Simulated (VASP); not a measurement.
Runs of VASP 6.6.1 on CdO. The structure is that of space group Fm-3m (No. 225), or close to it. The cells are those of the table. 

| level | potentials or basis | spin | cell | k mesh | cutoff (eV) | smearing | grid for exact exchange (PRECFOCK) | share of exact exchange | screening parameter | gap on the mesh (eV) | pressure (GPa) | moment (μB) |
| --- | --- | --- | --- | --- | --- | --- | --- | --- | --- | --- | --- | --- |
| PBEsol | VASP PAW PBE potentials, release 64 (Cd, O) | off | a = 3.323 Å, angles 60.0°, 2 atoms | 8 × 8 × 8 | 600 | fermi-dirac 0.05 eV | - | - | - | none | 0.5 | - |
| RPBE+D3(BJ) | VASP PAW PBE potentials, release 64 (Cd_sv_GW, O) | off | a = 3.345 Å, angles 60.0°, 2 atoms | 10 × 10 × 10 | 700 | fermi-dirac 0.05 eV | - | - | - | none | -13.2 | - |
| SVWN5 | VASP PAW PBE potentials, release 64 (Cd, O) | off | a = 3.323 Å, angles 60.0°, 2 atoms | 10 × 10 × 10 | 600 | gaussian 0.15 eV | - | - | - | none | -4.8 | - |
| PBE+D4 | VASP PAW PBE potentials, release 64 (Cd_sv_GW, O) | off | a = 3.278 Å, angles 60.0°, 2 atoms | 10 × 10 × 10 | 700 | fermi-dirac 0.05 eV | - | - | - | none | (a) | - |
| RPBE+D3(BJ) | VASP PAW PBE potentials, release 64 (Cd, O) | non-collinear, zero start, SOC | a = 3.409 Å, angles 60.0°, 2 atoms | 10 × 10 × 10 | 600 | methfessel-paxton 0.025 eV | - | - | - | - | -17.4 | 0.00 |
| SVWN5 | VASP PAW PBE potentials, release 64 (Cd, O) | off | a = 3.409 Å, angles 60.0°, 2 atoms | 10 × 10 × 10 | 600 | methfessel-paxton 0.1 eV | - | - | - | none | -13.7 | - |
| PBEsol-based global hybrid with 25 % exact exchange | VASP PAW PBE potentials, release 64 (Cd, O) | off | a = 3.323 Å, angles 60.0°, 2 atoms | 6 × 6 × 6 | 520 | fermi-dirac 0.05 eV | Normal | 0.25 | - | 1.49 | (b) | - |
| revPBE+D4 | VASP PAW PBE potentials, release 64 (Cd_sv_GW, O) | off | a = 3.300 Å, angles 60.0°, 2 atoms | 10 × 10 × 10 | 700 | fermi-dirac 0.05 eV | - | - | - | none | 5.5 | - |
| LDA | VASP PAW LDA potentials, release 64 (Cd_sv_GW, O) | non-collinear, zero start, SOC | a = 3.323 Å, angles 60.0°, 2 atoms | 10 × 10 × 10 | 700 | fermi-dirac 0.05 eV | - | - | - | - | (c) | 0.00 |
| HSE06 | VASP PAW PBE potentials, release 64 (Cd, O) | off | a = 3.345 Å, angles 60.0°, 2 atoms | 6 × 6 × 6 | 520 | fermi-dirac 0.05 eV | Normal | 0.25 | 0.2079 1/Å | 0.83 | -0.7 | - |
| PBEsol | VASP PAW PBE potentials, release 64 (Cd, O) | non-collinear, zero start, SOC | a = 3.323 Å, angles 60.0°, 2 atoms | 8 × 8 × 8 | 600 | fermi-dirac 0.05 eV | - | - | - | - | 0.5 | 0.00 |

Alike in all rows: task single point.

Problem. Fill in the values left out.

Solution. (a) 8.9; (b) -2.9; (c) -6.0.

Caveats: the PAW data sets were made with another functional, which shifts forces and pressure a little (at least some runs); semilocal functionals underestimate gaps, and a narrow one can read as zero (at least some runs); the cell stands under tension (at least some runs); the dispersion term is far too large for a dense solid, which distorts pressure and volume (at least some runs); the cell stands under pressure (at least some runs).

A k mesh can miss the band edges, and rows without SOC leave out spin-orbit coupling on Cd.

A gap of «none» marks levels without a gap at the run's occupations.

The runs don't all hold the same shells in valence.

Timing: 11 timed runs behind this (inputs of 2 atoms) took 13 s to 29 min of wall time each (median 36 s), on one MPI rank of various AMD EPYC and Intel Xeon processors. Of these: SVWN5 single point (2 runs), 13 to 17 s each; revPBE+D4 single point, 16 s; RPBE+D3(BJ) single point, 36 s; PBEsol single point with spin-orbit coupling, 60 s; RPBE+D3(BJ) single point with spin-orbit coupling, 68 s; HSE06 single point, 29 min. Launch command of the longest: `mpirun -np 1 vasp_std > vasp.out`. This isn't a like-for-like benchmark. The hosts were shared with other jobs, which can slow a run.
